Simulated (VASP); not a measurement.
Write the native input for VASP 6.6.1 that does the following.

| Item | Value |
| --- | --- |
| Task | single point |
| Functional | r2SCAN |
| Potentials or basis | VASP PAW PBE potentials, release 64 (Os, Hg, F) |
| Cutoff | 660 eV |
| k mesh | 8 × 8 × 8 |
| Occupations | fermi-dirac, width 0.1 eV |
| Spin | no spin polarisation |
| Dipole correction | no |
| Further INCAR settings | ALGO = Normal; EDIFF = 1e-06; NBANDS = 28 |

HgOsF3:

```xyz
5
Lattice="4.0472 0.0000 0.0000 0.0000 4.0472 0.0000 0.0000 0.0000 4.0472" Properties=species:S:1:pos:R:3 pbc="T T T"
Os    0.0000    0.0000    0.0000
Hg    2.0236    2.0236    2.0236
F     0.0000    2.0236    2.0236
F     2.0236    0.0000    2.0236
F     2.0236    2.0236    0.0000
```

The input as run:

POSCAR

```
HgOsF3
1.0
    4.0471807800      0.0000000000      0.0000000000
    0.0000000000      4.0471807800      0.0000000000
    0.0000000000      0.0000000000      4.0471807800
Os Hg F
1 1 3
Direct
    0.0000000000      0.0000000000      0.0000000000
    0.5000000000      0.5000000000      0.5000000000
    0.0000000000      0.5000000000      0.5000000000
    0.5000000000      0.0000000000      0.5000000000
    0.5000000000      0.5000000000      0.0000000000
```

INCAR.step1

```
PREC = Accurate
ENCUT = 660
ISMEAR = -1
SIGMA = 0.1
LREAL = False
LASPH = True
NELM = 120
NBANDS = 28
GGA = PE
ALGO = Normal
EDIFF = 1E-5
LWAVE = True
LCHARG = False
GGA_COMPAT = False
```

INCAR.step2

```
PREC = Accurate
ENCUT = 660
EDIFF = 1E-6
ISMEAR = -1
SIGMA = 0.1
LREAL = False
LASPH = True
NELM = 120
ALGO = Normal
ISIF = 2
LWAVE = False
LCHARG = False
METAGGA = R2SCAN
LMIXTAU = True
NBANDS = 28
ISTART = 1
GGA_COMPAT = False
```

KPOINTS

```
Automatic mesh
0
Gamma
  8 8 8
```

Potentials or basis: VASP PAW PBE potentials, release 64 (Os, Hg, F).

Command:

```console
$ cat potpaw_PBE.64/Os/POTCAR potpaw_PBE.64/Hg/POTCAR potpaw_PBE.64/F/POTCAR > POTCAR
$ cp INCAR.step1 INCAR
$ mpirun -np 1 vasp_std > vasp.out
$ cp INCAR.step2 INCAR
$ mpirun -np 1 vasp_std > vasp.out
```

It gave:

```yaml
Pressure: 39.3 GPa
Band_gap_on_the_k_mesh: zero (an odd number of electrons rules out a gap without spin polarisation)
```

Caveat: the cell stands under pressure; the PAW data sets were made with another functional, which shifts forces and pressure a little; spin-orbit coupling is left out, which moves the levels of the heavy elements; an odd number of electrons without spin polarisation forces a metal; a magnetic or distorted state may lie lower.

It took 7.3 min on 1 thread of Intel Xeon 8481C (shared host), peak memory 0.28 GiB.
